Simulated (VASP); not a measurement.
# ZrSi2 (Cmcm) in VASP: further runs, part 2 of 2

VASP 6.6.1. The steps go on from the part before.

### 3 Single point, PBE+D3(BJ) (15.62 Å³/atom)

Contents of INCAR:

```
SYSTEM = ZrSi2
PREC     = Accurate       ! precision mode
ENCUT    = 520            ! plane-wave cutoff, eV
EDIFF    = 1E-6           ! SCF threshold, eV
ISMEAR   = 0              ! smearing method
SIGMA    = 0.05           ! smearing width, eV
LREAL    = .FALSE.        ! projectors in reciprocal space
LASPH    = .TRUE.         ! aspherical terms in the spheres
NELM     = 100            ! most SCF steps
ALGO     = Normal         ! electronic algorithm
ISIF     = 2              ! what is computed and relaxed
LWAVE    = .FALSE.        ! write WAVECAR
LCHARG   = .TRUE.         ! write CHGCAR
GGA      = PE             ! functional
IVDW     = 12             ! dispersion correction
LELF     = .TRUE.         ! ELF
LVHAR    = .TRUE.       
NBANDS   = 29             ! bands
```

Contents of KPOINTS:

```
regular mesh
0
G
  6 6 6
  0 0 0
```

Contents of POSCAR:

```
ZrSi2
1.0
    1.8190667876     -7.1478304129      0.0000000000
    1.8190667876      7.1478304129      0.0000000000
    0.0000000000      0.0000000000      3.6033287172
Zr Si
2 4
Direct
    0.6041853931      0.3958146069      0.2500000000
    0.3958146069      0.6041853931      0.7500000000
    0.9453770758      0.0546229242      0.2500000000
    0.0546229242      0.9453770758      0.7500000000
    0.2499663803      0.7500336197      0.2500000000
    0.7500336197      0.2499663803      0.7500000000
```

Potentials or basis: VASP PAW PBE potentials, release 64 (Zr_sv, Si).

On the command line:

```sh
cat potpaw_PBE.64/Zr_sv/POTCAR potpaw_PBE.64/Si/POTCAR > POTCAR
mpirun -np 1 vasp_std > vasp.out
```

Wall time 2.1 min (1 thread of AMD EPYC 9R45 (Zen 5), shared host); peak memory 0.31 GiB.

The run converged. Its results:

```yaml
Free_energy: -45.5965 eV
Pressure: 5.2 GPa
Largest_force: 0.055 eV/Å
Band_gap_on_the_k_mesh: zero (bands 20 and 21 overlap by 1.04 eV)
Dispersion_energy_per_atom: -0.518 eV
```

Forces in eV/Å, atoms in the order of the input:
```
Zr   0.000  0.024  0.000
Zr   0.000 -0.024  0.000
Si   0.000  0.055  0.000
Si   0.000 -0.055  0.000
Si   0.000  0.006  0.000
Si   0.000 -0.006  0.000
```

Stress tensor (GPa, compression positive):
```
5.19 0.00 0.00
0.00 4.87 0.00
0.00 0.00 5.47
```

Levels at points of the mesh, in eV from the Fermi level:
```tsv
k point	band 18	band 19	band 20	band 21	band 22	band 23
(0.00, 0.00, 0.00)	-2.48	-2.45	0.05	0.97	1.28	1.46
(0.50, 0.00, 0.00)	-1.75	-1.01	-0.62	-0.57	0.98	1.01
(0.50, 0.50, 0.00)	-2.04	-1.57	0.46	0.87	1.09	1.38
(0.00, 0.00, 0.50)	-2.16	-0.18	-0.18	0.21	0.21	1.52
(0.50, 0.00, 0.50)	-3.34	-2.37	-2.37	2.25	2.25	3.18
(0.50, 0.50, 0.50)	-2.52	-1.11	-1.11	0.06	0.06	2.32
```

Caveat: three body term missing; the cell stands under pressure.

### 4 Single point, PBE+D4 (15.71 Å³/atom)

This run uses another cell than the first one, of 15.71 Å³/atom.

Contents of INCAR:

```
SYSTEM = ZrSi2
ALGO = Normal
EDIFF = 1E-7
ENCUT = 520
GGA = PE
ISIF = 2
ISMEAR = 0
IVDW = 13
LASPH = .True.
LCHARG = .True.
LELF = .True.
LREAL = .False.
LVHAR = .True.
LWAVE = .False.
NBANDS = 29
NELM = 80
PREC = Accurate
SIGMA = 0.05
```

Contents of KPOINTS:

```
k-points
0
Gamma
  6 6 6
  0 0 0
```

Contents of POSCAR:

```
ZrSi2
1.0
    1.8234721753     -7.1474800478      0.0000000000
    1.8234721753      7.1474800478      0.0000000000
    0.0000000000      0.0000000000      3.6153409474
Zr Si
2 4
Direct
    0.6040283243      0.3959716757      0.2500000000
    0.3959716757      0.6040283243      0.7500000000
    0.9449884557      0.0550115443      0.2500000000
    0.0550115443      0.9449884557      0.7500000000
    0.2499758920      0.7500241080      0.2500000000
    0.7500241080      0.2499758920      0.7500000000
```

On the command line:

```sh
cat potpaw_PBE.64/Zr_sv/POTCAR potpaw_PBE.64/Si/POTCAR > POTCAR
mpirun -np 1 vasp_std > vasp.out
```

It took 2.3 min on 1 thread of AMD EPYC 9R45 (Zen 5), shared host; peak memory 0.31 GiB.

It converged, with:

| Item | Value |
| --- | --- |
| Free energy | -44.7962 eV |
| Pressure | 5.8 GPa |
| Largest force | 0.010 eV/Å |
| Band gap on the k mesh | zero (bands 20 and 21 overlap by 1.02 eV) |
| Dispersion energy per atom | -0.379 eV |

Forces in eV/Å, atoms in the order of the input:
```
Zr   0.000 -0.004  0.000
Zr   0.000  0.004  0.000
Si   0.000 -0.010  0.000
Si   0.000  0.010  0.000
Si   0.000  0.000  0.000
Si   0.000  0.000  0.000
```

Levels at points of the mesh, in eV from the Fermi level:
| k point | band 17 | band 18 | band 19 | band 20 | band 21 | band 22 | band 23 | band 24 |
| --- | --- | --- | --- | --- | --- | --- | --- | --- |
| (0.00, 0.00, 0.00) | -2.57 | -2.47 | -2.45 | 0.04 | 0.95 | 1.30 | 1.46 | 1.52 |
| (0.50, 0.00, 0.00) | -1.82 | -1.77 | -0.99 | -0.63 | -0.58 | 0.95 | 1.00 | 2.09 |
| (0.50, 0.50, 0.00) | -2.87 | -2.03 | -1.55 | 0.44 | 0.85 | 1.09 | 1.34 | 1.67 |
| (0.00, 0.00, 0.50) | -2.14 | -2.14 | -0.18 | -0.18 | 0.24 | 0.24 | 1.53 | 1.53 |
| (0.50, 0.00, 0.50) | -3.31 | -3.31 | -2.38 | -2.38 | 2.25 | 2.25 | 3.14 | 3.14 |
| (0.50, 0.50, 0.50) | -2.52 | -2.52 | -1.11 | -1.11 | 0.07 | 0.07 | 2.31 | 2.31 |

Caveat: the cell stands under pressure.

### 5 Single point, PBE+D3(BJ) (15.94 Å³/atom)

This run uses another cell than the first one, of 15.94 Å³/atom.

Contents of INCAR:

```
SYSTEM = ZrSi2
PREC = Accurate
ENCUT = 520
EDIFF = 1E-6
ISMEAR = 0
SIGMA = 0.05
LREAL = .False.
LASPH = .True.
NELM = 60
ALGO = Normal
ISIF = 2
LWAVE = .False.
LCHARG = .False.
GGA = PE
IVDW = 12
NBANDS = 29
```

Contents of KPOINTS:

```
regular mesh
0
Gamma
  6 6 6
  0 0 0
```

Contents of POSCAR:

```
ZrSi2
1.0
    1.8316124722     -7.1971273528      0.0000000000
    1.8316124722      7.1971273528      0.0000000000
    0.0000000000      0.0000000000      3.6281800453
Zr Si
2 4
Direct
    0.6041853931      0.3958146069      0.2500000000
    0.3958146069      0.6041853931      0.7500000000
    0.9453770758      0.0546229242      0.2500000000
    0.0546229242      0.9453770758      0.7500000000
    0.2499663803      0.7500336197      0.2500000000
    0.7500336197      0.2499663803      0.7500000000
```

Potentials or basis: VASP PAW PBE potentials, release 64 (Zr_sv, Si).

On the command line:

```sh
cat potpaw_PBE.64/Zr_sv/POTCAR potpaw_PBE.64/Si/POTCAR > POTCAR
mpirun -np 1 vasp_std > vasp.out
```

OUTCAR:

```text
SYSTEM = ZrSi2
   PREC = Accurate
   ENCUT = 520
   EDIFF = 1E-6
   ISMEAR = 0
   LREAL = .False.
   LASPH = .True.
   NELM = 60
   ISIF = 2
   GGA = PE
   IVDW = 12
 IVDW          = 12

 ion  position               nearest neighbor table
   1  0.604  0.396  0.250-   4 2.67   4 2.67   4 2.67   4 2.67   6 2.77   6 2.77   5 2.79   5 2.79
                             3 2.93   3 2.93   2 3.51   2 3.51
   2  0.396  0.604  0.750-   3 2.67   3 2.67   3 2.67   3 2.67   5 2.77   5 2.77   6 2.79   6 2.79
                             4 2.93   4 2.93   1 3.51   1 3.51
[... 989 lines left out ...]
  -------------------------------------------------------------------------------------
  Total       1.23391     1.20594     1.19671     0.00000    -0.00000     0.00000
  in kB      20.66718    20.19874    20.04408     0.00000    -0.00000     0.00000
  external pressure =       20.30 kB  Pullay stress =        0.00 kB

 VOLUME and BASIS-vectors are now :
 -----------------------------------------------------------------------------
  energy-cutoff  :      520.00
  volume of cell :       95.66
      direct lattice vectors                 reciprocal lattice vectors
     1.831612472 -7.197127353  0.000000000     0.272983509 -0.069472162  0.000000000
     1.831612472  7.197127353  0.000000000     0.272983509  0.069472162  0.000000000
     0.000000000  0.000000000  3.628180045     0.000000000  0.000000000  0.275620280

 POSITION                                       TOTAL-FORCE (eV/Angst)
 -----------------------------------------------------------------------------------
      1.83161     -1.49967      0.90705         0.000000     -0.002535     -0.000000
      1.83161      1.49967      2.72114         0.000000      0.002535      0.000000
      1.83161     -6.41087      0.90705         0.000000     -0.011347      0.000000
      1.83161      6.41087      2.72114         0.000000      0.011347      0.000000
      1.83161      3.59905      0.90705         0.000000      0.000473     -0.000000
      1.83161     -3.59905      2.72114         0.000000     -0.000473     -0.000000
 -----------------------------------------------------------------------------------
    total drift:                               -0.000000     -0.000000     -0.000000

  FREE ENERGIE OF THE ION-ELECTRON SYSTEM (eV)
  ---------------------------------------------------
  free  energy   TOTEN  =       -45.6406630080 eV

  energy  without entropy=      -45.6384210859  energy(sigma->0) =      -45.63954205
```

Wall time 2.1 min (1 thread of AMD EPYC 9R45 (Zen 5), shared host); peak memory 0.31 GiB.

What came out:

| Quantity | Value |
| --- | --- |
| Free energy | -45.6407 eV |
| Pressure | 2.0 GPa |
| Largest force | 0.011 eV/Å |
| Band gap on the k mesh | zero (bands 20 and 21 overlap by 0.94 eV) |
| Dispersion energy per atom | -0.508 eV |

Forces on the atoms (eV/Å):
```
Zr   0.000 -0.003  0.000
Zr   0.000  0.003  0.000
Si   0.000 -0.011  0.000
Si   0.000  0.011  0.000
Si   0.000  0.000  0.000
Si   0.000  0.000  0.000
```

Caveat: three body term missing.

### 6 Summary

| level | cell | gap on the mesh (eV) | pressure (GPa) | largest force (eV/Å) |
| --- | --- | --- | --- | --- |
| PBE+D3(BJ) | a = 7.358, b = 7.358, c = 3.609 Å, angles 90.0, 90.0, 151.3°, 6 atoms, atomic positions A | none | 5.0 | 0.01 |
| PBE+D3(BJ) | a = 7.376, b = 7.376, c = 3.603 Å, angles 90.0, 90.0, 151.4°, 6 atoms, atomic positions B | none | 5.2 | 0.05 |
| PBE+D4 | a = 7.376, b = 7.376, c = 3.615 Å, angles 90.0, 90.0, 151.4°, 6 atoms, atomic positions C | none | 5.8 | 0.01 |
| PBE+D3(BJ) | a = 7.427, b = 7.427, c = 3.628 Å, angles 90.0, 90.0, 151.4°, 6 atoms, atomic positions B | none | 2.0 | 0.01 |

Alike in all rows: task single point; potentials or basis VASP PAW PBE potentials, release 64 (Zr_sv, Si); no spin polarisation; k mesh 6 × 6 × 6; cutoff (eV) 520; smearing gaussian 0.05 eV.

Caveats: three body term missing (at least some runs); the cell stands under pressure (at least some runs).

Absolute energies hang on the potentials; compare differences alone.
